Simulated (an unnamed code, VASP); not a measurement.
**Two plane-wave programs on SiO2**

Contents of INCAR:

```
SYSTEM = SiO2
PREC = Accurate
ENCUT = 520
EDIFF = 1E-7
ISMEAR = 0
SIGMA = 0.05
LREAL = .FALSE.
LASPH = .TRUE.
NELM = 100
ALGO = Normal
ISIF = 2
LWAVE = .FALSE.
LCHARG = .FALSE.
GGA = CA
NBANDS = 25
```

KPOINTS

```
Automatic mesh
0
G
  6 6 8
  0 0 0
```

The input POSCAR:

```
SiO2
1.0
    4.2549000000      0.0000000000      0.0000000000
    0.0000000000      4.2549000000      0.0000000000
    0.0000000000      0.0000000000      2.7891000000
Si O
2 4
Direct
    0.5000000000      0.5000000000      0.5000000000
    0.0000000000      0.0000000000      0.0000000000
    0.6944252994      0.6944252994      0.0000000000
    0.1944252994      0.8055747006      0.5000000000
    0.3055747006      0.3055747006      0.0000000000
    0.8055747006      0.1944252994      0.5000000000
```

Input for the unnamed code:

```yaml
crystal:
  lattice:
    - [4.2549, 0.0, 0.0]
    - [0.0, 4.2549, 0.0]
    - [0.0, 0.0, 2.7891]
  atoms:
    - { symbol: Si, position: [0.5, 0.5, 0.5] }
    - { symbol: Si, position: [0.0, 0.0, 0.0] }
    - { symbol: O, position: [0.6944252994, 0.6944252994, 0.0] }
    - { symbol: O, position: [0.1944252994, 0.8055747006, 0.5] }
    - { symbol: O, position: [0.3055747006, 0.3055747006, 0.0] }
    - { symbol: O, position: [0.8055747006, 0.1944252994, 0.5] }
basis:
  ecutwfc: 520.0
kpoints:
  mp_grid: { grid: [6, 6, 8] }
hamiltonian:
  xc: lda
  pseudopotentials: { kind: paw, paw: { folder: soft_1 } }
scf:
  occupations: { method: gaussian, width: 0.05 }
output:
  forces: true
  stress: true
  eigenvalues: true
```

Alike in both runs: task single point; functional LDA; k mesh 6 × 6 × 8; occupations gaussian, width 0.05 eV; no spin polarisation.

|  | VASP | unnamed code |
| --- | --- | --- |
| version | VASP 6.6.1 | unnamed code |
| potentials or method | VASP PAW LDA potentials, release 64 (Si, O), cutoff 520 eV | scalar-relativistic, plane waves, PAW |
| valence electrons in the cell | 32 | 32 |

The unnamed code gave:

```
gap on the k mesh at the Fermi level (eV)                     : 4.10
least direct gap on the mesh (eV)                             : 4.10
pressure (GPa)                                                : -26.9
traceless stress, the component that is largest in VASP (GPa) : -9.33
rms of the force components (eV/Å)                            : 0.163
```

**Question.** What did VASP give for the same quantities?

**Answer.** gap on the k mesh at the Fermi level (eV): 4.09; least direct gap on the mesh (eV): 4.09; pressure (GPa): -26.1; traceless stress, the component that is largest in VASP (GPa): -8.88; rms of the force components (eV/Å): 0.153.

LDA's correlation is that of Perdew and Zunger in VASP and of Perdew and Wang (1992) in the unnamed code. Atom by atom the forces differ by 0.010 eV/Å (rms over components).

Time and hardware:

- unnamed code: 4.4 s of wall time on 2 threads of an Arm Neoverse N1, started by `dft run input.yaml --threads 2 --pin off --max-ram 4096MiB --backend cpu --events-out ev --progress --plain --runs-dir out`.

Each time is that of a single run on a host shared with other jobs, which can slow it. A run may also have computed things that aren't shown. The unnamed code was a development build.
